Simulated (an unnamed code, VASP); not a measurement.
**InSe2 in VASP and in the unnamed code**

```
CELL_PARAMETERS angstrom
3.92708 -0.05184 0.04150
-0.05184 3.86016 0.01386
0.10256 0.03425 9.69354
ATOMIC_POSITIONS crystal
In 0.02074 0.50400 0.70641
In 0.50419 0.02990 0.28292
Se 0.99386 0.52093 0.37688
Se 0.48230 0.05481 0.62935
Se 0.97849 0.96352 0.00431
Se 0.49894 0.46468 0.98522
```

Change from the starting cell: kmesh displaced: [6, 6, 2] Gamma-centred.

Alike in both runs: task single point; functional PBE; k mesh 6 × 6 × 2; occupations gaussian, width 0.1 eV; no spin polarisation.

|  | VASP | unnamed code |
| --- | --- | --- |
| version | VASP 6.6.1 | unnamed code |
| potentials or method | VASP PAW PBE potentials, release 64 (In_d, Se), cutoff 520 eV | scalar-relativistic, plane waves, PAW |
| valence electrons in the cell | 50 | 90 |

```tsv
	VASP	unnamed code	unnamed code less VASP
gap on the k mesh at the Fermi level (eV)	none	none	-
pressure (GPa)	0.0	-0.1	-0.03
traceless stress, the component that is largest in VASP (GPa)	-0.96	-0.97	-0.010
rms of the force components (eV/Å)	0.291	0.289	-0.0015
```

Atom by atom the forces differ by 0.002 eV/Å (rms over components). A gap of «none» marks a metal or a gap that the smearing closes. VASP's potentials hold 50 valence electrons a cell and the unnamed code's 90, so a difference there can come from the potentials and not from the codes.

Cost of the runs:

- unnamed code: 33 s of wall time on 1 thread of an Arm Neoverse V1, started by `dft run input.yaml --threads 1 --pin off --max-ram 2560MiB --backend cpu --events-out ev --progress --plain --runs-dir out`.

Each run was timed once on a host shared with other jobs, which can slow it. A run may also have computed things that aren't shown. The unnamed code was a development build. These times show the scale of the cost.
